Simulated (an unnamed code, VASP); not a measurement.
**Two plane-wave programs on Al32H**

```
Al H
1.0
     5.62884    0.00000    0.00000
    -2.81442    4.87472    0.00000
     0.00000    0.00000   33.55495
Al H
32 1
Direct
  0.16667 0.33333 0.11921
  0.16667 0.83333 0.11921
  0.66667 0.33333 0.11921
  0.66667 0.83333 0.11921
  0.00000 0.00000 0.18806
  0.00000 0.50000 0.18806
  0.50000 0.00000 0.18806
  0.50000 0.50000 0.18806
  0.33333 0.16667 0.25691
  0.33333 0.66667 0.25691
  0.83333 0.16667 0.25691
  0.83333 0.66667 0.25691
  0.00000 0.00000 0.32576
  0.00000 0.50000 0.32576
  0.50000 0.00000 0.32576
  0.50000 0.50000 0.32576
  0.16667 0.33333 0.39414
  0.16667 0.83333 0.39414
  0.66667 0.33333 0.39414
  0.66667 0.83333 0.39414
  0.00000 0.00000 0.46326
  0.00000 0.50000 0.46326
  0.50000 0.00000 0.46326
  0.50000 0.50000 0.46326
  0.33333 0.16667 0.53270
  0.33333 0.66667 0.53270
  0.83333 0.16667 0.53270
  0.83333 0.66667 0.53270
  0.00000 0.00000 0.60364
  0.00000 0.50000 0.60364
  0.50000 0.00000 0.60364
  0.50000 0.50000 0.60364
  0.33333 0.16667 0.67814
```

Alike in both runs: task single point; functional PBE; dispersion D3(BJ); k mesh 6 × 6 × 1; occupations gaussian, width 0.1 eV; no spin polarisation.

```csv
,VASP,unnamed code
version,VASP 6.6.1,unnamed code
potentials or method,"VASP PAW PBE potentials, release 64 (Al, H)","scalar-relativistic, plane waves, PAW"
plane-wave cutoff (eV),520,420
valence electrons in the cell,97,97
```

|  | VASP | unnamed code | unnamed code less VASP |
| --- | --- | --- | --- |
| gap on the k mesh at the Fermi level (eV) | none | none | - |
| rms of the force components (eV/Å) | 0.154 | 0.154 | -0.0003 |

Atom by atom the forces differ by 0.001 eV/Å (rms over components). A gap of «none» marks a metal or a gap that the smearing closes.

Time and hardware:

- unnamed code: 34 s of wall time on 2 threads of an Arm Neoverse V1, started by `dft run input.yaml --threads 2 --pin off --max-ram 6144MiB --backend cpu --events-out ev --progress --plain --runs-dir out`.

Each time is that of a single run on a shared host, so it is rough. A run may also have computed things that aren't shown. The unnamed code was a development build.
